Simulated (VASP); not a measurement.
Set up this calculation in VASP 6.6.1, as the native input.

| Item | Value |
| --- | --- |
| Task | single point |
| Functional | PBEsol |
| Potentials or basis | VASP PAW PBE potentials, release 64 (Ti_sv, C) |
| Cutoff | 600 eV |
| k mesh | 16 × 16 × 16 |
| Occupations | gaussian, width 0.1 eV |
| Spin | no spin polarisation |
| Dipole correction | no |
| Further INCAR settings | ALGO = Normal; EDIFF = 1e-06; NBANDS = 15 |

The structure of TiC lies in POSCAR:

```
TiC
1.0
    0.0000000000      2.1464557865      2.1464557865
    2.1464557865      0.0000000000      2.1464557865
    2.1464557865      2.1464557865      0.0000000000
Ti C
1 1
Direct
    0.0000000000      0.0000000000      0.0000000000
    0.5000000000      0.5000000000      0.5000000000
```

The input as run:

INCAR

```
ALGO = Normal
EDIFF = 1E-6
ENCUT = 600
GGA = PS
GGA_COMPAT = False
ISIF = 2
ISMEAR = 0
LASPH = True
LCHARG = False
LREAL = False
LWAVE = False
NBANDS = 15
NELM = 120
PREC = Accurate
SIGMA = 0.1
```

KPOINTS

```
k-points
0
Gamma
  16 16 16
```

Potentials or basis: VASP PAW PBE potentials, release 64 (Ti_sv, C).

Launch:

```sh
$ cat potpaw_PBE.64/Ti_sv/POTCAR potpaw_PBE.64/C/POTCAR > POTCAR
$ mpirun -np 1 vasp_std > vasp.out
```

It gave:

The pressure is 0.2 GPa and the band gap on the k mesh is zero (bands 8 and 9 overlap by 1.09 eV).

Caveat: the PAW data sets were made with another functional, which shifts forces and pressure a little.

Wall time 19 s on 1 thread of Intel Xeon 8481C, on a shared host, peak memory 0.18 GiB.
